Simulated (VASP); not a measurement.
Runs of VASP 6.6.1 on Cr. It takes space group Im-3m (No. 229, cubic). Conventional cell: a = 2.849 Å, b = 2.849 Å, c = 2.849 Å, α = 90.00°, β = 90.00°, γ = 90.00°. Cr (site symmetry m-3m) has 14 Cr at 2.47 to 2.85 Å within 3.3 Å. 

```csv
cutoff (eV),smearing,gap on the mesh (eV),pressure (GPa)
520,methfessel-paxton 0.03 eV,none,-0.9
500,fermi-dirac 0.1 eV,none,-0.6
520,fermi-dirac 1 eV,none,(a)
520,methfessel-paxton 0.2 eV,none,-0.7
```

Alike in all rows: task single point; level PBE; potentials or basis VASP PAW PBE potentials, release 64 (Cr_pv); no spin polarisation; cell as given; k mesh 15 × 15 × 15.

Task: Estimate the missing entries.

Result: (a) 36.2.

Caveats: the run has no spin polarisation.

A gap of «none» marks levels without a gap at the run's occupations.

Timing: 4 timed runs behind this (PBE single point) took 7.4 to 9.9 s of wall time each, on one MPI rank of Intel Xeon 6975P-C (Granite Rapids). Launch command: `mpirun -np 1 vasp_std > vasp.out`. The hosts were shared with other jobs, which can slow a run.
